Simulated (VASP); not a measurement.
# BiSe2 (P1) in VASP: single point with PBEsol

Aim: the single point of BiSe2 with PBEsol.

Everything below comes from runs of VASP 6.6.1. Logs are shortened: lines on timing, memory, paths and dates and some standing lists are left out, and cuts for length are marked.

## 1. The cell of the first run

The typed cell holds 6 atoms: a = 5.884 Å, b = 5.516 Å, c = 7.928 Å, α = 117.14°, β = 121.54°, γ = 98.72°.

## 2. Single point, PBEsol

File INCAR:

```
  PREC = Accurate
  ENCUT = 520
  EDIFF = 1E-7
  ISMEAR = -1
  SIGMA = 0.05
  LREAL = False
  LASPH = True
  NELM = 100
  ALGO = Normal
  ISIF = 2
  LWAVE = False
  LCHARG = True
  GGA = PS
  LELF = True
  LVHAR = True
  NBANDS = 36
```

File KPOINTS:

```
regular mesh
0
Gamma
  4 4 4
```

File POSCAR:

```
BiSe2
1.0
   -3.7601956140      2.4863349325      3.7810320116
    2.5151371558     -3.4648218617      3.4785816975
    4.6266944970      4.3712799891     -4.7268928920
Bi Se
2 4
Direct
   -0.0638978492      0.0606015779     -0.0279949911
    0.7948172660      0.2205868692      0.4755445620
    0.3733730740      0.3769906475      0.4943234540
    1.1332050482      0.5937792426      1.0041636246
    0.5406263582      0.2415494579      0.0277046002
    1.0324090585     -0.2338811025      0.5359045846
```

Potentials or basis: VASP PAW PBE potentials, release 64 (Bi_d, Se).

On the command line:

```
$ cat potpaw_PBE.64/Bi_d/POTCAR potpaw_PBE.64/Se/POTCAR > POTCAR
$ mpirun -np 1 vasp_std > vasp.out
```

OUTCAR:

```text
PREC = Accurate
   ENCUT = 520
   EDIFF = 1E-7
   ISMEAR = -1
   LREAL = False
   LASPH = True
   NELM = 100
   ISIF = 2
   GGA = PS

 ion  position               nearest neighbor table
   1  0.936  0.061  0.972-   3 2.78   5 2.83   4 2.83   4 3.04   3 3.10   5 3.27
   2  0.795  0.221  0.476-   3 2.80   4 2.81   6 2.82   5 3.12   6 3.15   4 3.16   3 3.29
   3  0.373  0.377  0.494-   1 2.78   2 2.80   1 3.10   2 3.29
   4  0.133  0.594  0.004-   2 2.81   1 2.83   1 3.04   2 3.16
   5  0.541  0.242  0.028-   6 2.67   6 2.76   1 2.83   2 3.12   1 3.27
   6  0.032  0.766  0.536-   5 2.67   5 2.76   2 2.82   2 3.15

  LATTYP: Found a triclinic cell.
 ALAT       =     7.4303161736
 B/A-ratio  =     0.7918415197
 C/A-ratio  =     1.1333270859
 COS(alpha) =     0.0076054418
 COS(beta)  =     0.5812382302
 COS(gamma) =     0.6793118817

  Lattice vectors:

 A1 = (   1.2450584582,   0.9784869292,  -7.2596137091)
 A2 = (   3.7601956140,  -2.4863349325,  -3.7810320116)
 A3 = (  -5.8967731946,   0.0720288018,  -6.0113025146)

Analysis of symmetry for initial positions (statically):
=====================================================================
 Subroutine PRICEL returns:
 Original cell was already a primitive cell.

 Routine SETGRP: Setting up the symmetry group for a
 triclinic supercell.

 Subroutine GETGRP returns: Found  1 space group operations
 (whereof  1 operations were pure point group operations)
 out of a pool of  2 trial point group operations.

The static configuration has the point symmetry C_1 .

Analysis of symmetry for dynamics (positions and initial velocities):
=====================================================================
 Subroutine PRICEL returns:
 Original cell was already a primitive cell.

 Routine SETGRP: Setting up the symmetry group for a
 triclinic supercell.

 Subroutine GETGRP returns: Found  1 space group operations
 (whereof  1 operations were pure point group operations)
 out of a pool of  2 trial point group operations.

The dynamic configuration has the point symmetry C_1 .

 Subroutine INISYM returns: Found  1 space group operations
 (whereof  1 operations are pure point group operations),
 and found     1 'primitive' translations

----------------------------------------------------------------------------------------

                                     Primitive cell

  volume of cell :     167.3510

  direct lattice vectors                    reciprocal lattice vectors
    -3.760195614  2.486334933  3.781032012     0.007003167  0.167212090  0.161487132
     2.515137156 -3.464821862  3.478581698     0.168989610  0.001675292  0.166956706
     4.626694497  4.371279989 -4.726892892     0.129963461  0.134985480  0.040483371

  length of vectors
     5.883632851  5.516469530  7.928297871     0.232566165  0.237560175  0.191704158

  position of ions in fractional coordinates (direct lattice)
     0.936102151  0.060601578  0.972005009
     0.794817266  0.220586869  0.475544562
     0.373373074  0.376990648  0.494323454
     0.133205048  0.593779243  0.004163625
     0.540626358  0.241549458  0.027704600
     0.032409059  0.766118898  0.535904585

  ion indices of the primitive-cell ions
   primitive index   ion index
                 1           1
                 2           2
                 3           3
                 4           4
                 5           5
                 6           6

----------------------------------------------------------------------------------------

 KPOINTS: regular mesh

Automatic generation of k-mesh.
 Grid dimensions read from file:
 generate k-points for:    4    4    4

 Generating k-lattice:

  Cartesian coordinates                     Fractional coordinates (reciprocal lattice)
     0.001750792  0.041803023  0.040371783     0.250000000  0.000000000 -0.000000000
     0.042247402  0.000418823  0.041739177    -0.000000000  0.250000000  0.000000000
     0.032490865  0.033746370  0.010120843     0.000000000 -0.000000000  0.250000000

  Length of vectors
     0.058141541  0.059390044  0.047926040

  Shift w.r.t. Gamma in fractional coordinates (k-lattice)
     0.000000000  0.000000000  0.000000000

 Subroutine IBZKPT returns following result:
 ===========================================

 Found     36 irreducible k-points:

 Following reciprocal coordinates:
            Coordinates               Weight
  0.000000  0.000000  0.000000      1.000000
  0.250000 -0.000000  0.000000      2.000000
  0.500000 -0.000000  0.000000      1.000000
  0.000000  0.250000  0.000000      2.000000
  0.250000  0.250000  0.000000      2.000000
  0.500000  0.250000  0.000000      2.000000
[... 16 lines left out ...]
 -0.000000 -0.250000  0.250000      2.000000
  0.250000 -0.250000  0.250000      2.000000
 [... further k-points ...]
   k-points           NKPTS =     36   k-points in BZ     NKDIM =     36   number of bands    NBANDS=     36
   number of dos      NEDOS =    301   number of ions     NIONS =      6
   total plane-waves  NPLWV = 120960
   dimension x,y,z NGX =    48 NGY =   42 NGZ =   60
   dimension x,y,z NGXF=    96 NGYF=   84 NGZF=  120
   ions per type =               2   4
   NGX,Y,Z   is equivalent  to a cutoff of  13.56, 12.66, 12.58 a.u.
   NGXF,Y,Z  is equivalent  to a cutoff of  27.13, 25.31, 25.16 a.u.
 SYSTEM =  unknown system
   PREC   = accura    normal or accurate (medium, high low for compatibility)
   ISTART =      0    job   : 0-new  1-cont  2-samecut
   ICHARG =      2    charge: 1-file 2-atom 10-const
   ISPIN  =      1    spin polarized calculation?
   LNONCOLLINEAR =      F non collinear calculations
   LSORBIT =      F    spin-orbit coupling
   LASPH  =      T    aspherical Exc in radial PAW
   ENCUT  =  520.0 eV  38.22 Ry    6.18 a.u.  10.94 10.26 14.74*2*pi/ulx,y,z
   NELM   =    100;   NELMIN=  2; NELMDL= -5     # of ELM steps
   EDIFF  = 0.1E-06   stopping-criterion for ELM
   LREAL  =      F    real-space projection
   EDIFFG = 0.1E-05   stopping-criterion for IOM
   NSW    =      0    number of steps for IOM
   IBRION =     -1    ionic relax: 0-MD 1-quasi-New 2-CG
   NFREE  =      0    steps in history (QN), initial steepest desc. (CG)
   ISIF   =      2    stress and relaxation
   ISYM   =      2    0-nonsym 1-usesym 2-fastsym
   POTIM  = 0.5000    time-step for ionic-motion
   TEBEG  =    0.0;   TEEND  =   0.0 temperature during run
   PSTRESS=    0.0 pullay stress
   NELECT =      54.0000    total number of electrons
   NUPDOWN=      -1.0000    fix difference up-down
   EMIN   =  10.00;   EMAX   =-10.00  energy-range for DOS
   EFERMI =   0.00;   METHOD = LEGACY
   ISMEAR =    -1;   SIGMA  =   0.05  broadening in eV -4-tet -1-fermi 0-gaus
   EFERMI_NEDOS =   21; number of points for ismear=-14 and -15
   IALGO  =     38    algorithm
   IMIX   =      4    mixing-type and parameters
     AMIX     =   0.40;   BMIX     =  1.00
     AMIX_MAG =   1.60;   BMIX_MAG =  1.00
  volume/ion in A,a.u.               =      27.89       188.22
  Fermi-wavevector in a.u.,A,eV,Ry     =   1.122871  2.121919 17.154766  1.260840
  Thomas-Fermi vector in A             =   2.259534
   LORBIT       =      0    0 simple, 1 ext, 2 COOP (PROOUT), +10 PAW based schemes
   GGA     = PS    functional components
   LHFCALC =     F    Hartree Fock is set to
   AEXX    =    0.0000 exact exchange contribution
   IVDW    =     0    specifies the selected vdW correction
   LEPSILON=     F    determine dielectric tensor
   LRPA    =     F    only Hartree local field effects (RPA)
 non-spin polarized calculation
  energy-cutoff  :      520.00
  volume of cell :      167.35
 maximum number of plane-waves:      4523
 NGX is ok and might be reduce to    48
   NGX = 21   NGY = 21   NGZ = 29

 number of electron      53.9999997 magnetization

 Free energy of the ion-electron system (eV)
  ---------------------------------------------------
  ext. energy  EPLUGINS =         0.00000000
  ---------------------------------------------------
  free energy    TOTEN  =       -25.02702096 eV

  energy without entropy =      -25.01070301  energy(sigma->0) =      -25.01886198

 E-fermi :   4.3486     XC(G=0):  -9.5980

 val. band max:        4.3444380911   @ k =  -0.2500   0.2500   0.5000
 cond. band min:       4.4080183415   @ k =   0.2500  -0.2500   0.2500
 fundamental gap:      0.0635802505
 Fermi energy:         4.3486265125

 k-point     1 :       0.0000    0.0000    0.0000
  band No.  band energies     occupation
      1     -18.6001      2.00000
      2     -18.5897      2.00000
      3     -18.5863      2.00000
      4     -18.5722      2.00000
      5     -18.5680      2.00000
      6     -18.5622      2.00000
[... 28 lines left out ...]
     35       9.8266      0.00000
     36      10.1638      0.00000

 k-point     2 :       0.2500   -0.0000    0.0000
  band No.  band energies     occupation
      1     -18.6002      2.00000
      2     -18.5900      2.00000
      3     -18.5837      2.00000
      4     -18.5709      2.00000
      5     -18.5683      2.00000
      6     -18.5617      2.00000
[... 28 lines left out ...]
     35      10.2360      0.00000
     36      10.5156      0.00000

 k-point     3 :       0.5000   -0.0000    0.0000
  band No.  band energies     occupation
      1     -18.5999      2.00000
      2     -18.5906      2.00000
      3     -18.5808      2.00000
      4     -18.5698      2.00000
      5     -18.5686      2.00000
      6     -18.5606      2.00000
[... 28 lines left out ...]
     35      10.4166      0.00000
     36      10.7873      0.00000
[... 742 lines left out ...]
 k-point    23 :      -0.0000   -0.2500    0.2500
  band No.  band energies     occupation
      1     -18.5998      2.00000
      2     -18.5921      2.00000
      3     -18.5829      2.00000
      4     -18.5710      2.00000
      5     -18.5684      2.00000
      6     -18.5623      2.00000
[... 28 lines left out ...]
     35       9.6560      0.00000
     36      10.5002      0.00000

 k-point    24 :       0.2500   -0.2500    0.2500
  band No.  band energies     occupation
      1     -18.5993      2.00000
      2     -18.5928      2.00000
      3     -18.5805      2.00000
      4     -18.5705      2.00000
      5     -18.5681      2.00000
      6     -18.5614      2.00000
[... 28 lines left out ...]
     35      10.0220      0.00000
     36      10.5223      0.00000

 [... further k-points ...]

------------------------ aborting loop because EDIFF is reached ----------------------------------------

  FORCE on cell =-STRESS in cart. coord.  units (eV):
  Direction    XX          YY          ZZ          XY          YZ          ZX
  --------------------------------------------------------------------------------------
  -------------------------------------------------------------------------------------
  Total        0.0555209      0.0204898      0.0269166      0.0003873      0.0078342      0.0075810
  in kB        0.5315437      0.1961641      0.2576932      0.0037077      0.0750030      0.0725786
  external PRESSURE =       0.3284670 kB  Pullay stress =       0.0000000 kB

 VOLUME and BASIS-vectors are now :
 -----------------------------------------------------------------------------
  energy-cutoff  :      520.00
  volume of cell :      167.35
      direct lattice vectors                 reciprocal lattice vectors
    -3.760195614  2.486334933  3.781032012     0.007003167  0.167212090  0.161487132
     2.515137156 -3.464821862  3.478581698     0.168989610  0.001675292  0.166956706
     4.626694497  4.371279989 -4.726892892     0.129963461  0.134985480  0.040483371

 POSITION                                       TOTAL-FORCE (eV/Angst)
 -----------------------------------------------------------------------------------
      1.12966      6.36640     -0.84432        -0.007791     -0.002402     -0.004370
     -0.23366      3.29063      1.52471        -0.012152      0.001340     -0.000028
      1.83131      1.78295      0.38651         0.009423      0.002810     -0.001585
      1.01182     -1.70795      2.54948         0.004172      0.001812      0.010043
     -1.29715      0.62836      2.75342         0.006647     -0.003268     -0.005848
      4.28450     -0.23130      0.25438        -0.000299     -0.000291      0.001787
 -----------------------------------------------------------------------------------
    total drift:                               -0.000303      0.000078      0.000599

  FREE ENERGIE OF THE ION-ELECTRON SYSTEM (eV)
  ---------------------------------------------------
  free  energy   TOTEN  =       -25.0270209574 eV

  energy  without entropy=      -25.0107030110  energy(sigma->0) =      -25.01886198
```

Wall time 4.2 min (1 thread of Intel Xeon Platinum 8559C (Emerald Rapids), shared host); peak memory 0.41 GiB.

What came out:

| Item | Value |
| --- | --- |
| Free energy | -25.0270 eV |
| Pressure | 0.0 GPa |
| Largest force | 0.012 eV/Å |
| Band gap on the k mesh | zero (bands 27 and 28 overlap by 0.76 eV) |

Forces in eV/Å, atoms in the order of the input:
```
Bi  -0.008 -0.002 -0.004
Bi  -0.012  0.001  0.000
Se   0.009  0.003 -0.002
Se   0.004  0.002  0.010
Se   0.007 -0.003 -0.006
Se   0.000  0.000  0.002
```

Caveat: the PAW data sets were made with another functional, which shifts forces and pressure a little; spin-orbit coupling is left out, which moves the levels of the heavy elements.

The gap in the log of VASP goes by the Fermi energy; the results here count the filled bands.